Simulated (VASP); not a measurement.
# H2C18O in VASP: a series of runs, part 2 of 2

VASP 6.6.1. The steps go on from the part before.

## Step 4: Single point, LDA

The input, INCAR:

```
  PREC = Accurate
  ENCUT = 1000
  EDIFF = 1E-6
  ISMEAR = 0
  SIGMA = 0.05
  LREAL = Auto
  LASPH = True
  NELM = 120
  ALGO = Normal
  ISIF = 2
  LWAVE = False
  LCHARG = False
  NBANDS = 56
  GGA_COMPAT = False
  NELMDL = -8
```

The input, KPOINTS:

```
Automatic mesh
0
Gamma
  2 2 1
```

The input, POSCAR:

```
H2C18O
1.0
    7.3980000000      0.0000000000      0.0000000000
   -3.6990000000      6.4068560000      0.0000000000
    0.0000000000      0.0000000000     13.0000000000
C O H
18 1 2
Direct
   -0.0023718955      0.0063748896      0.0727956154
    0.2181896064      0.1172205213      0.0642178462
   -0.0077770407      0.3390636531      0.0770074615
    0.2229480057      0.4547075820      0.0928079231
   -0.0021683261      0.6773581301      0.0726977692
    0.2184258135      0.7870484369      0.0639314615
    0.3303976458      0.0081840453      0.0610583077
    0.5525796534      0.1192687958      0.0608693846
    0.3340585918      0.3395308089      0.0667586923
    0.5486076942      0.4474389623      0.0676024615
    0.3344698179      0.6807128176      0.0661853846
    0.5488085924      0.7876493556      0.0669619231
    0.6641851012      0.0096381127      0.0639174615
    0.8843682014      0.1203598145      0.0718230769
    0.6641711425      0.3405834312      0.0642800000
    0.8844293188      0.4500508518      0.0719238462
    0.6568297736      0.6716595472      0.1012873077
    0.8890393917      0.7874918681      0.0799823846
    0.6185140229      0.6621878188      0.2127683846
    0.2561707289      0.4729394574      0.1779512308
    0.6222116687      0.5413722425      0.2404798462
```

Potentials or basis: VASP PAW LDA potentials, release 64 (C_h, O_h, H_h).

The run is started by

```
> cat potpaw_LDA.64/C_h/POTCAR potpaw_LDA.64/O_h/POTCAR potpaw_LDA.64/H_h/POTCAR > POTCAR
> mpirun -np 1 vasp_std > vasp.out
```

OUTCAR:

```text
PREC = Accurate
   ENCUT = 1000
   EDIFF = 1E-6
   ISMEAR = 0
   LREAL = Auto
   LASPH = True
   NELM = 120
   ISIF = 2
   NELMDL = -8

 ion  position               nearest neighbor table
   1  0.998  0.006  0.073-  18 1.41   2 1.42  14 1.46
   2  0.218  0.117  0.064-   1 1.42   7 1.42   9 1.43
   3  0.992  0.339  0.077-  14 1.40  16 1.40   4 1.49
   4  0.223  0.455  0.093-  20 1.13  11 1.49   9 1.49   3 1.49
   5  0.998  0.677  0.073-  18 1.41   6 1.42  16 1.46
[... 453 lines left out ...]
  Total       -8.5878020     -5.6631396     -0.0903331     -2.8049212      0.1279196      0.3720688
  in kB      -22.3300637    -14.7253359     -0.2348849     -7.2933760      0.3326175      0.9674558
  external PRESSURE =     -12.4300948 kB  Pullay stress =       0.0000000 kB

 VOLUME and BASIS-vectors are now :
 -----------------------------------------------------------------------------
  energy-cutoff  :     1000.00
  volume of cell :      616.17
      direct lattice vectors                 reciprocal lattice vectors
     7.398000000  0.000000000  0.000000000     0.135171668  0.078041398  0.000000000
    -3.699000000  6.406856000  0.000000000     0.000000000  0.156082796  0.000000000
     0.000000000  0.000000000 13.000000000     0.000000000  0.000000000  0.076923077

 POSITION                                       TOTAL-FORCE (eV/Angst)
 -----------------------------------------------------------------------------------
      7.35687      0.04084      0.94634        -0.004302      0.007477     -0.018323
      1.18057      0.75102      0.83483         0.001352      0.000957     -0.016858
      6.08627      2.17233      1.00110         0.001983     -0.000238     -0.035309
     -0.03259      2.91325      1.20650        -0.056359     -0.039880      0.040198
      4.87641      4.33974      0.94507         0.000534     -0.011004     -0.021540
     -1.29538      5.04251      0.83111         0.002993     -0.006197     -0.019035
[... 13 lines left out ...]
      0.14575      3.03006      2.31337        -0.338424     -0.186376      0.091717
      2.60059      3.46849      3.12624         0.176061      0.024562     -0.033451
 -----------------------------------------------------------------------------------
    total drift:                               -0.000415      0.000906     -0.002840

  FREE ENERGIE OF THE ION-ELECTRON SYSTEM (eV)
  ---------------------------------------------------
  free  energy   TOTEN  =      -194.1733277840 eV

  energy  without entropy=     -194.1733277466  energy(sigma->0) =     -194.17332777
```

OSZICAR:

```text
N       E                     dE             d eps       ncg     rms          rms(c)
DAV:   1     0.888627090881E+03    0.88863E+03   -0.42757E+04   448   0.186E+03
DAV:   2     0.934213342642E+01   -0.87928E+03   -0.82394E+03   712   0.323E+02
DAV:   3    -0.196596415186E+03   -0.20594E+03   -0.20427E+03   576   0.162E+02
[... 18 lines left out ...]
DAV:  22    -0.194173258277E+03   -0.78011E-04   -0.90362E-06   576   0.110E-02    0.184E-03
DAV:  23    -0.194173311201E+03   -0.52924E-04   -0.30532E-06   408   0.583E-03    0.615E-04
DAV:  24    -0.194173322305E+03   -0.11104E-04   -0.57189E-07   376   0.268E-03    0.366E-04
DAV:  25    -0.194173326814E+03   -0.45090E-05   -0.30340E-07   344   0.160E-03    0.153E-04
DAV:  26    -0.194173327784E+03   -0.97027E-06   -0.10994E-07   384   0.104E-03
   1 F= -.19417333E+03 E0= -.19417333E+03  d E =-.374144E-07
```

Run time: 15 min. Hardware: 1 thread of Intel Xeon Platinum 8259CL at 2.50GHz (Skylake/Cascade Lake), shared host; peak memory 1.2 GiB.

What came out:

| Item | Value |
| --- | --- |
| Free energy | -194.1733 eV |
| Largest force | 0.397 eV/Å |
| Band gap on the k mesh | 0.36 eV |

Forces on the atoms (eV/Å):
```
C   -0.004  0.007 -0.018
C    0.001  0.001 -0.017
C    0.002  0.000 -0.035
C   -0.056 -0.040  0.040
C    0.001 -0.011 -0.022
C    0.003 -0.006 -0.019
C    0.000  0.005 -0.018
C   -0.006 -0.004 -0.014
C   -0.009  0.005  0.030
C   -0.006  0.023  0.025
C   -0.010  0.019  0.012
C    0.012 -0.028  0.032
C   -0.011 -0.010 -0.007
C   -0.011 -0.006 -0.021
C   -0.003 -0.005 -0.006
C   -0.016  0.005 -0.024
C    0.013  0.008  0.063
C    0.011  0.013 -0.019
O    0.251  0.185 -0.041
H   -0.338 -0.186  0.092
H    0.176  0.025 -0.033
```

Caveat: the k points lie up to 0.49 Å⁻¹ apart; there is no dipole correction, which matters where the two faces differ.

## Step 5: Single point, LDA

The input, INCAR:

```
SYSTEM = H2C18O
  PREC = Accurate
  ENCUT = 1000
  EDIFF = 1E-6
  ISMEAR = 0
  SIGMA = 0.05
  LREAL = Auto
  LASPH = .True.
  NELM = 120
  ALGO = Normal
  ISIF = 2
  LWAVE = .False.
  LCHARG = .False.
  NBANDS = 56
  GGA_COMPAT = .False.
  NELMDL = -8
```

The input, KPOINTS:

```
Automatic mesh
0
Gamma
  2 2 1
  0 0 0
```

The input, POSCAR:

```
H2C18O
1.0
    7.3980000000      0.0000000000      0.0000000000
   -3.6990000000      6.4068560000      0.0000000000
    0.0000000000      0.0000000000     13.0000000000
C O H
18 1 2
Direct
    0.0115191593      0.0043459694      0.0601668462
    0.2319059832      0.1145594657      0.0600684615
    0.0092146652      0.3372882113      0.0600624615
    0.2339814575      0.4495276622      0.0598173846
    0.0110277719      0.6727497855      0.0601143077
    0.2322252444      0.7835064500      0.0600874615
    0.3424677089      0.0039189268      0.0601176923
    0.5674308150      0.1164193483      0.0601483077
    0.3443036764      0.3393837789      0.0598050000
    0.5655857612      0.4499436229      0.0598582308
    0.3444864771      0.6708388639      0.0599156923
    0.5652711489      0.7812668179      0.0602263846
    0.6777955261      0.0063639639      0.0602490000
    0.8990644338      0.1168733931      0.0601790769
    0.6781287890      0.3376376806      0.0600451538
    0.8985820899      0.4478194921      0.0600991538
    0.6759946064      0.6704547441      0.0600620769
    0.9009185795      0.7831075023      0.0601553846
    0.4217787155      0.5795160684      0.2896506154
    0.4801260526      0.6649236381      0.2281165385
    0.5398258056      0.6234831874      0.3356703846
```

The run is started by

```
> cat potpaw_LDA.64/C_h/POTCAR potpaw_LDA.64/O_h/POTCAR potpaw_LDA.64/H_h/POTCAR > POTCAR
> mpirun -np 1 vasp_std > vasp.out
```

Run time: 14 min. Hardware: 1 thread of Intel Xeon Platinum 8488C (Sapphire Rapids), shared host; peak memory 1.2 GiB.

The run converged. Its results:

* Free energy: -196.3041 eV
* Largest force: 0.060 eV/Å
* Band gap on the k mesh: 0.21 eV

Forces on the atoms (eV/Å):
```
C   -0.015  0.005  0.000
C    0.009  0.008  0.000
C    0.002 -0.001  0.000
C    0.009  0.008  0.000
C   -0.003 -0.013  0.000
C    0.003 -0.008  0.000
C    0.004  0.015  0.000
C   -0.012  0.005  0.000
C    0.002  0.005  0.000
C   -0.006  0.002  0.001
C    0.008 -0.010 -0.001
C    0.004 -0.010  0.000
C    0.011 -0.001  0.000
C    0.005 -0.008  0.000
C   -0.003  0.000  0.000
C   -0.005  0.009  0.000
C   -0.005 -0.001  0.001
C   -0.007 -0.006  0.000
O   -0.033 -0.025 -0.008
H   -0.006  0.017 -0.041
H    0.038  0.008  0.046
```

Levels at points of the mesh, in eV from the valence-band top:
```csv
k point,band 37,band 38,band 39,band 40,band 41,band 42,band 43,band 44
"(0.00, 0.00, 0.00)",-2.92,-2.42,-0.02,0.00,0.21,0.22,3.32,4.42
"(0.50, 0.00, 0.00)",-2.56,-2.52,-2.33,-2.24,1.72,2.53,2.57,2.63
"(0.00, 0.50, 0.00)",-2.54,-2.51,-2.36,-2.22,1.73,2.54,2.59,2.60
"(0.50, 0.50, 0.00)",-2.53,-2.52,-2.35,-2.21,1.73,2.54,2.57,2.63
```

Caveat: the k points lie up to 0.49 Å⁻¹ apart; there is no dipole correction, which matters where the two faces differ.

## Step 6: Overview

```csv
cell,gap on the mesh (eV),largest force (eV/Å)
"as given, atomic positions A",0.21,0.08
"as given, atomic positions B",0.19,0.82
"as given, atomic positions C",0.36,0.40
"as given, atomic positions D",0.21,0.06
```

Alike in all rows: task single point; level LDA; potentials or basis VASP PAW LDA potentials, release 64 (C_h, O_h, H_h); no spin polarisation; k mesh 2 × 2 × 1; cutoff (eV) 1000; smearing gaussian 0.05 eV.

Caveats: all runs use coarse meshes; there is no dipole correction, which matters where the two faces differ.

Total energies depend on the potentials used, so only differences within one code and one set of settings carry meaning.
